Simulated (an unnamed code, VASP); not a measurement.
# One calculation of Al2Cl2F, two programs

The input INCAR:

```
  PREC = Accurate
  ENCUT = 600
  EDIFF = 1E-6
  ISMEAR = 0
  SIGMA = 0.1
  LREAL = False
  LASPH = True
  NELM = 80
  ALGO = Normal
  ISIF = 3
  LWAVE = False
  LCHARG = False
  GGA = PE
  IBRION = 2
  NSW = 90
  EDIFFG = -0.04
```

Contents of KPOINTS:

```
Automatic mesh
0
Gamma
  4 4 4
```

The input POSCAR:

```
Al2Cl2F
1.0
    4.2753473100      0.0000000000      0.0000000000
    0.0000000000      4.2753473100      0.0000000000
    0.0000000000      0.0000000000      5.7822451800
Al Cl F
2 2 1
Direct
    0.5000000000      0.5000000000      0.7335791000
    0.5000000000      0.5000000000      0.2664209000
    0.0000000000      0.5000000000      0.5000000000
    0.5000000000      0.0000000000      0.5000000000
    0.5000000000      0.5000000000      0.0000000000
```

Input for the unnamed code:

```yaml
crystal:
  lattice:
    - [4.27534731, 0.0, 0.0]
    - [0.0, 4.27534731, 0.0]
    - [0.0, 0.0, 5.78224518]
  atoms:
    - { symbol: Al, position: [0.5, 0.5, 0.7335791] }
    - { symbol: Al, position: [0.5, 0.5, 0.2664209] }
    - { symbol: Cl, position: [0.0, 0.5, 0.5] }
    - { symbol: Cl, position: [0.5, 0.0, 0.5] }
    - { symbol: F, position: [0.5, 0.5, 0.0] }
basis:
  ecutwfc: 420
kpoints:
  mp_grid: { grid: [4, 4, 4] }
hamiltonian:
  xc: pbe
scf:
  occupations: { method: gaussian, width: 0.1 }
  lower_state_search: "off"
output:
  forces: true
  stress: true
  eigenvalues: true
relax:
  adjacent_minimum: "off"
  f_tol: 0.04
  max_steps: 70
  cell: { stress_tol: 0.4 }
```

Alike in both runs: task relaxation of cell and atoms; functional PBE; k mesh 4 × 4 × 4; occupations gaussian, width 0.1 eV; no spin polarisation.

|  | VASP | unnamed code |
| --- | --- | --- |
| version | VASP 6.6.1 | unnamed code |
| potentials or method | VASP PAW PBE potentials, release 64 (Al, Cl, F), cutoff 600 eV | scalar-relativistic, plane waves, PAW |
| valence electrons in the cell | 27 | 27 |

|  | VASP | unnamed code | unnamed code less VASP |
| --- | --- | --- | --- |
| gap on the k mesh at the Fermi level, each at its own relaxed structure (eV) | none | none | - |
| relaxed volume (Å³/atom) | 32.21 | 32.88 | +0.668 |
| relaxed cell length with the largest relative difference (Å) | 5.076 | 5.127 | +0.0508 |

A gap of «none» marks a metal or a gap that the smearing closes.

The k mesh is coarse, so the values compare programs but aren't converged. Noted on VASP's run: the volume moved by over 15 %.

Time and hardware:

|  | unnamed code | VASP |
| --- | --- | --- |
| wall time | 47 s | not given |
| run on | 1 thread | 1 core |
| processor | Intel Xeon at 2.7 GHz | AMD EPYC 9R45 (Zen 5) |
| launch command | `dft run input.yaml --threads 1 --pin off --max-ram 2560MiB --backend cpu --events-out ev --progress --plain --runs-dir out` | `mpirun -np 1 vasp_std > vasp.out` |

Each run was timed once on a shared host, so it is rough. The unnamed code's time covers its whole relaxation, of 11 steps. The unnamed code was a development build. These times show the scale of the cost.
